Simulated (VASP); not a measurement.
The system is CsI.

```
Cs I
1.0
     0.00000    4.37102    4.37102
     4.37102    0.00000    4.37102
     4.37102    4.37102    0.00000
Cs I
1 1
Direct
  0.00000 0.00000 0.00000
  0.25000 0.25000 0.25000
```

Program: VASP 6.6.1. Alike in all runs: task single point; no spin polarisation; cell as given; cutoff (eV) 500. Hardware: 1 thread of AMD EPYC 7R13, with other jobs on the host.

Question: Order these runs on this cell by their wall time, lowest first.
A. level PBE; potentials or basis VASP PAW PBE potentials, release 64 (Cs_sv, I); k mesh 4 × 4 × 4; smearing methfessel-paxton 0.2 eV
B. level LDA; potentials or basis VASP PAW LDA potentials, release 64 (Cs_sv, I); k mesh 2 × 2 × 2; smearing gaussian 0.01 eV
C. level PBE; potentials or basis VASP PAW PBE potentials, release 64 (Cs_sv, I); k mesh 4 × 4 × 4; smearing gaussian 0.01 eV

Answer: B (22 s), A (52 s), C (180 s).

Caveats: some runs use coarse meshes.
